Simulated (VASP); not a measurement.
# MoS2 (C2/m) in VASP: single point with PBE+D3(BJ)

Aim: the single point of MoS2 with PBE+D3(BJ).

All numbers are computed with VASP 6.6.1; they aren't measurements. Logs are shortened: lines on timing, memory, paths and dates and some standing lists are left out, and cuts for length are marked.

## (1) The cell of the first run

The structure is monoclinic, space group C2/m (No. 12). The conventional cell has a = 5.455 Å, b = 3.149 Å, c = 12.092 Å, α = 90.00°, β = 90.00°, γ = 90.00°. Mo (site symmetry m) has 6 S at 2.33 to 2.44 Å and 6 Mo at 3.15 Å within 3.2 Å. Within 3.2 Å of S (site symmetry m) lie 3 Mo at 2.36 to 2.44 Å and 7 S at 3.10 to 3.15 Å. Within 3.2 Å of S (site symmetry m) lie 3 Mo at 2.33 to 2.42 Å and 7 S at 3.10 to 3.15 Å.

## (2) Single point, PBE+D3(BJ) (atoms displaced along several vibrational modes)

Contents of INCAR:

```
SYSTEM = MoS2
ALGO = Normal ; EDIFF = 1E-6
ENCUT = 520 ; GGA = PE
ISIF = 2 ; ISMEAR = 0
IVDW = 12 ; LASPH = .TRUE.
LCHARG = .FALSE. ; LREAL = .FALSE.
LWAVE = .FALSE. ; NBANDS = 35
NELM = 80 ; PREC = Accurate
SIGMA = 0.05
```

Contents of KPOINTS:

```
k-points
0
G
  12 12 4
  0 0 0
```

Contents of POSCAR:

```
MoS2
1.0
    3.1493579417      0.0000000000      0.0000000000
   -1.5746789709      2.7274239831      0.0000000000
    0.0000000000      0.0000000000     12.0917670417
Mo S
2 4
Direct
    0.3333333333      0.6666666667      0.2500000000
    0.6666666667      0.3333333333      0.7500000000
    0.3200057392      0.6400114783      0.6221508183
    0.6533390725      0.3066781450      0.1221508183
    0.3466609275      0.6933218550      0.8778491817
    0.6799942608      0.3599885217      0.3778491817
```

Potentials or basis: VASP PAW PBE potentials, release 64 (Mo_sv, S).

The run is started by

```
cat potpaw_PBE.64/Mo_sv/POTCAR potpaw_PBE.64/S/POTCAR > POTCAR
mpirun -np 1 vasp_std > vasp.out
```

OUTCAR:

```text
SYSTEM = MoS2
   EDIFF = 1E-6
   ENCUT = 520
   GGA = PE
   ISIF = 2
   ISMEAR = 0
   IVDW = 12
   LASPH = .TRUE.
   LREAL = .FALSE.
   NELM = 80
   PREC = Accurate
 IVDW          = 12

 ion  position               nearest neighbor table
   1  0.333  0.667  0.250-   4 2.33   6 2.36   6 2.36   4 2.42   4 2.42   6 2.44
   2  0.667  0.333  0.750-   5 2.33   3 2.36   3 2.36   5 2.42   5 2.42   3 2.44
   3  0.320  0.640  0.622-   2 2.36   2 2.36   2 2.44
   4  0.653  0.307  0.122-   1 2.33   1 2.42   1 2.42
   5  0.347  0.693  0.878-   2 2.33   2 2.42   2 2.42
   6  0.680  0.360  0.378-   1 2.36   1 2.36   1 2.44

  LATTYP: Found a hexagonal cell.
 ALAT       =     3.1493579417
 C/A-ratio  =     3.8394387890

  Lattice vectors:

 A1 = (   3.1493579417,   0.0000000000,   0.0000000000)
 A2 = (  -1.5746789709,   2.7274239831,   0.0000000000)
 A3 = (   0.0000000000,   0.0000000000,  12.0917670417)

Analysis of symmetry for initial positions (statically):
=====================================================================
 Subroutine PRICEL returns:
 Original cell was already a primitive cell.

 Routine SETGRP: Setting up the symmetry group for a
 hexagonal supercell.

 Subroutine GETGRP returns: Found  4 space group operations
 (whereof  4 operations were pure point group operations)
 out of a pool of 24 trial point group operations.

The static configuration has the point symmetry C_2h.

Analysis of symmetry for dynamics (positions and initial velocities):
=====================================================================
 Subroutine PRICEL returns:
 Original cell was already a primitive cell.

 Routine SETGRP: Setting up the symmetry group for a
 hexagonal supercell.

 Subroutine GETGRP returns: Found  4 space group operations
 (whereof  4 operations were pure point group operations)
 out of a pool of 24 trial point group operations.

The dynamic configuration has the point symmetry C_2h.

 Subroutine INISYM returns: Found  4 space group operations
 (whereof  4 operations are pure point group operations),
 and found     1 'primitive' translations

----------------------------------------------------------------------------------------

                                     Primitive cell

  volume of cell :     103.8639

  direct lattice vectors                    reciprocal lattice vectors
     3.149357942  0.000000000  0.000000000     0.317525038  0.183323166  0.000000000
    -1.574678971  2.727423983  0.000000000     0.000000000  0.366646332  0.000000000
     0.000000000  0.000000000 12.091767042     0.000000000  0.000000000  0.082700899

  length of vectors
     3.149357942  3.149357942 12.091767042     0.366646332  0.366646332  0.082700899

  position of ions in fractional coordinates (direct lattice)
     0.333333333  0.666666667  0.250000000
     0.666666667  0.333333333  0.750000000
     0.320005739  0.640011478  0.622150818
     0.653339073  0.306678145  0.122150818
     0.346660927  0.693321855  0.877849182
     0.679994261  0.359988522  0.377849182

  ion indices of the primitive-cell ions
   primitive index   ion index
                 1           1
                 2           2
                 3           3
                 4           4
                 5           5
                 6           6

----------------------------------------------------------------------------------------

 KPOINTS: k-points

Automatic generation of k-mesh.
 Grid dimensions read from file:
 generate k-points for:   12   12    4

 Generating k-lattice:

  Cartesian coordinates                     Fractional coordinates (reciprocal lattice)
     0.026460420  0.015276931  0.000000000     0.083333333  0.000000000  0.000000000
     0.000000000  0.030553861  0.000000000     0.000000000  0.083333333  0.000000000
     0.000000000  0.000000000  0.020675225     0.000000000  0.000000000  0.250000000

  Length of vectors
     0.030553861  0.030553861  0.020675225

  Shift w.r.t. Gamma in fractional coordinates (k-lattice)
     0.000000000  0.000000000  0.000000000

 Subroutine IBZKPT returns following result:
 ===========================================

 Found    164 irreducible k-points:

 Following reciprocal coordinates:
            Coordinates               Weight
  0.000000  0.000000  0.000000      1.000000
  0.083333 -0.000000  0.000000      4.000000
  0.000000  0.083333  0.000000      2.000000
  0.166667 -0.000000  0.000000      4.000000
  0.000000  0.166667  0.000000      2.000000
  0.250000  0.000000  0.000000      4.000000
[... 16 lines left out ...]
 -0.083333  0.416667  0.000000      4.000000
 -0.416667  0.333333  0.000000      4.000000
 [... further k-points ...]
   k-points           NKPTS =    164   k-points in BZ     NKDIM =    164   number of bands    NBANDS=     35
   number of dos      NEDOS =    301   number of ions     NIONS =      6
   total plane-waves  NPLWV =  51840
   dimension x,y,z NGX =    24 NGY =   24 NGZ =   90
   dimension x,y,z NGXF=    48 NGYF=   48 NGZF=  180
   ions per type =               2   4
   NGX,Y,Z   is equivalent  to a cutoff of  12.67, 12.67, 12.37 a.u.
   NGXF,Y,Z  is equivalent  to a cutoff of  25.34, 25.34, 24.75 a.u.
 SYSTEM =  MoS2
   PREC   = accura    normal or accurate (medium, high low for compatibility)
   ISTART =      0    job   : 0-new  1-cont  2-samecut
   ICHARG =      2    charge: 1-file 2-atom 10-const
   ISPIN  =      1    spin polarized calculation?
   LNONCOLLINEAR =      F non collinear calculations
   LSORBIT =      F    spin-orbit coupling
   LASPH  =      T    aspherical Exc in radial PAW
   ENCUT  =  520.0 eV  38.22 Ry    6.18 a.u.   5.86  5.86 22.48*2*pi/ulx,y,z
   NELM   =     80;   NELMIN=  2; NELMDL= -5     # of ELM steps
   EDIFF  = 0.1E-05   stopping-criterion for ELM
   LREAL  =      F    real-space projection
   EDIFFG = 0.1E-04   stopping-criterion for IOM
   NSW    =      0    number of steps for IOM
   IBRION =     -1    ionic relax: 0-MD 1-quasi-New 2-CG
   NFREE  =      0    steps in history (QN), initial steepest desc. (CG)
   ISIF   =      2    stress and relaxation
   ISYM   =      2    0-nonsym 1-usesym 2-fastsym
   POTIM  = 0.5000    time-step for ionic-motion
   TEBEG  =    0.0;   TEEND  =   0.0 temperature during run
   PSTRESS=    0.0 pullay stress
   NELECT =      52.0000    total number of electrons
   NUPDOWN=      -1.0000    fix difference up-down
   EMIN   =  10.00;   EMAX   =-10.00  energy-range for DOS
   EFERMI =   0.00;   METHOD = LEGACY
   ISMEAR =     0;   SIGMA  =   0.05  broadening in eV -4-tet -1-fermi 0-gaus
   EFERMI_NEDOS =   21; number of points for ismear=-14 and -15
   IALGO  =     38    algorithm
   IMIX   =      4    mixing-type and parameters
     AMIX     =   0.40;   BMIX     =  1.00
     AMIX_MAG =   1.60;   BMIX_MAG =  1.00
  volume/ion in A,a.u.               =      17.31       116.82
  Fermi-wavevector in a.u.,A,eV,Ry     =   1.299933  2.456518 22.991493  1.689827
  Thomas-Fermi vector in A             =   2.431165
   LORBIT       =      0    0 simple, 1 ext, 2 COOP (PROOUT), +10 PAW based schemes
   GGA     = PE    functional components
   LHFCALC =     F    Hartree Fock is set to
   AEXX    =    0.0000 exact exchange contribution
   IVDW    =    12    specifies the selected vdW correction
   LEPSILON=     F    determine dielectric tensor
   LRPA    =     F    only Hartree local field effects (RPA)
 non-spin polarized calculation
 Gauss-broadening in eV      SIGMA  =   0.05
  energy-cutoff  :      520.00
  volume of cell :      103.86
 maximum number of plane-waves:      2820
   NGX = 11   NGY = 11   NGZ = 45

 number of electron      52.0000004 magnetization

 Free energy of the ion-electron system (eV)
  ---------------------------------------------------
  ext. energy  EPLUGINS =         0.00000000
  ---------------------------------------------------
  free energy    TOTEN  =       -43.42586098 eV

  energy without entropy =      -43.42586098  energy(sigma->0) =      -43.42586098

 E-fermi :   8.3759     XC(G=0): -10.9879

 val. band max:        8.0035571267   @ k =   0.0000   0.0000   0.0000
 cond. band min:       8.8104858997   @ k =   0.1667   0.1667   0.0000
 fundamental gap:      0.8069287730
 Fermi energy:         8.3759154212

 k-point     1 :       0.0000    0.0000    0.0000
  band No.  band energies     occupation
      1     -53.5882      2.00000
      2     -53.5882      2.00000
      3     -27.7620      2.00000
      4     -27.7618      2.00000
      5     -27.5227      2.00000
      6     -27.5227      2.00000
[... 27 lines left out ...]
     34      10.5206      0.00000
     35      13.5804      0.00000

 k-point     2 :       0.0833   -0.0000    0.0000
  band No.  band energies     occupation
      1     -53.5853      2.00000
      2     -53.5853      2.00000
      3     -27.7563      2.00000
      4     -27.7561      2.00000
      5     -27.5508      2.00000
      6     -27.5508      2.00000
[... 27 lines left out ...]
     34      10.4451      0.00000
     35      14.1133      0.00000

 k-point     3 :       0.0000    0.0833    0.0000
  band No.  band energies     occupation
      1     -53.5853      2.00000
      2     -53.5853      2.00000
      3     -27.7563      2.00000
      4     -27.7562      2.00000
      5     -27.5515      2.00000
      6     -27.5515      2.00000
[... 27 lines left out ...]
     34      10.4894      0.00000
     35      14.0729      0.00000
[... 723 lines left out ...]
 k-point    23 :      -0.0833    0.4167    0.0000
  band No.  band energies     occupation
      1     -53.5501      2.00000
      2     -53.5501      2.00000
      3     -27.8782      2.00000
      4     -27.8782      2.00000
      5     -27.6859      2.00000
      6     -27.6859      2.00000
[... 27 lines left out ...]
     34      12.0275      0.00000
     35      14.2440      0.00000

 k-point    24 :      -0.4167    0.3333    0.0000
  band No.  band energies     occupation
      1     -53.5501      2.00000
      2     -53.5501      2.00000
      3     -27.8768      2.00000
      4     -27.8768      2.00000
      5     -27.6872      2.00000
      6     -27.6872      2.00000
[... 27 lines left out ...]
     34      12.0080      0.00000
     35      14.2406      0.00000

 [... further k-points ...]

------------------------ aborting loop because EDIFF is reached ----------------------------------------

 Edisp (eV)   -2.62430

 E8    (eV) :    -1.0582

  FORCE on cell =-STRESS in cart. coord.  units (eV):
  Direction    XX          YY          ZZ          XY          YZ          ZX
  --------------------------------------------------------------------------------------
  -------------------------------------------------------------------------------------
  Total       0.88567     0.87289     2.54942    -0.00000    -4.25183     0.00000
  in kB      13.66217    13.46494    39.32670    -0.00000   -65.58765     0.00000
  external pressure =       22.15 kB  Pullay stress =        0.00 kB

 VOLUME and BASIS-vectors are now :
 -----------------------------------------------------------------------------
  energy-cutoff  :      520.00
  volume of cell :      103.86
      direct lattice vectors                 reciprocal lattice vectors
     3.149357942  0.000000000  0.000000000     0.317525038  0.183323166  0.000000000
    -1.574678971  2.727423983  0.000000000     0.000000000  0.366646332  0.000000000
     0.000000000  0.000000000 12.091767042     0.000000000  0.000000000  0.082700899

 POSITION                                       TOTAL-FORCE (eV/Angst)
 -----------------------------------------------------------------------------------
     -0.00000      1.81828      3.02294         0.000000     -0.083402      0.007266
      1.57468      0.90914      9.06883        -0.000000      0.083402     -0.007266
      0.00000      1.74558      7.52290        -0.000000      0.680660     -0.450205
      1.57468      0.83644      1.47702        -0.000000      0.767753     -0.457063
     -0.00000      1.89098     10.61475         0.000000     -0.767753      0.457063
      1.57468      0.98184      4.56886         0.000000     -0.680660      0.450205
 -----------------------------------------------------------------------------------
    total drift:                               -0.000000      0.000000     -0.000000

  FREE ENERGIE OF THE ION-ELECTRON SYSTEM (eV)
  ---------------------------------------------------
  free  energy   TOTEN  =       -46.0501642434 eV

  energy  without entropy=      -46.0501642434  energy(sigma->0) =      -46.05016424
```

Wall time 10 min (1 thread of Intel Xeon Platinum 8259CL at 2.50GHz (Skylake/Cascade Lake), shared host); peak memory 0.56 GiB.

What came out:

```yaml
Free_energy: -46.0502 eV
Pressure: 2.2 GPa
Largest_force: 0.894 eV/Å
Band_gap_on_the_k_mesh: 0.81 eV (least direct gap 1.66 eV)
Dispersion_energy_per_atom: -0.437 eV
```

Forces in eV/Å, atoms in the order of the input:
```
Mo   0.000 -0.083  0.007
Mo   0.000  0.083 -0.007
S    0.000  0.681 -0.450
S    0.000  0.768 -0.457
S    0.000 -0.768  0.457
S    0.000 -0.681  0.450
```

Caveat: the cell differs from its parent crystal (atoms displaced along several vibrational modes).
